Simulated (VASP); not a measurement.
Crystal: B3P2.

```
CELL_PARAMETERS angstrom
4.95542 0.00000 0.00000
0.00000 4.95542 0.00000
0.00000 0.00000 4.95542
ATOMIC_POSITIONS crystal
B 0.00000 0.50000 0.50000
B 0.50000 0.00000 0.50000
B 0.50000 0.50000 0.00000
B 0.50000 0.00000 0.00000
B 0.00000 0.50000 0.00000
B 0.00000 0.00000 0.50000
P 0.75000 0.75000 0.75000
P 0.25000 0.25000 0.75000
P 0.25000 0.75000 0.25000
P 0.75000 0.25000 0.25000
```

The cell was generated, and may not be a known phase.

| Property | Result |
| --- | --- |
| Program | VASP 6.6.1 |
| Task | relaxation of cell and atoms |
| Functional | PBE |
| Potentials or basis | VASP PAW PBE potentials, release 64 (B, P) |
| Cutoff | 500 eV |
| k mesh | 3 × 3 × 3 |
| Occupations | gaussian, width 0.2 eV |
| Spin | no spin polarisation |

At the start: pressure -14.7 GPa; volume 12.17 Å³/atom.

**Question.** Where does the relaxation end?

**Answer.** Over 3 steps the energy falls by 78.4 meV/atom and the volume is 10.56 Å³/atom (-13.2 %); space group Pn-3m (No. 224, to 0.1 Å) before and after.

Step by step:
| step | energy change (eV) | largest force (eV/Å) | pressure (GPa) | volume (Å³) |
| --- | --- | --- | --- | --- |
| 1 | 0.0000 | 0.0000 | -14.70 | 121.69 |
| 2 | -0.7592 | 0.0000 | 3.08 | 103.07 |
| 3 | -0.7842 | 0.0000 | 0.12 | 105.63 |

Final structure:
```
CELL_PARAMETERS angstrom
4.72713 0.00000 0.00000
0.00000 4.72713 0.00000
0.00000 0.00000 4.72713
ATOMIC_POSITIONS crystal
B 0.00000 0.50000 0.50000
B 0.50000 0.00000 0.50000
B 0.50000 0.50000 0.00000
B 0.50000 0.00000 0.00000
B 0.00000 0.50000 0.00000
B 0.00000 0.00000 0.50000
P 0.75000 0.75000 0.75000
P 0.25000 0.25000 0.75000
P 0.25000 0.75000 0.25000
P 0.75000 0.25000 0.25000
```

Caveat: the k points lie up to 0.44 Å⁻¹ apart in the final cell, too coarse for converged energies and pressures of a metal.

Time and hardware: the PBE cell relaxation behind this (10 atoms in its input) needed 66 s of wall time on one MPI rank of Intel Xeon 8481C. Command: `mpirun -np 1 vasp_std > vasp.out`. The host was shared, so the time is rough.
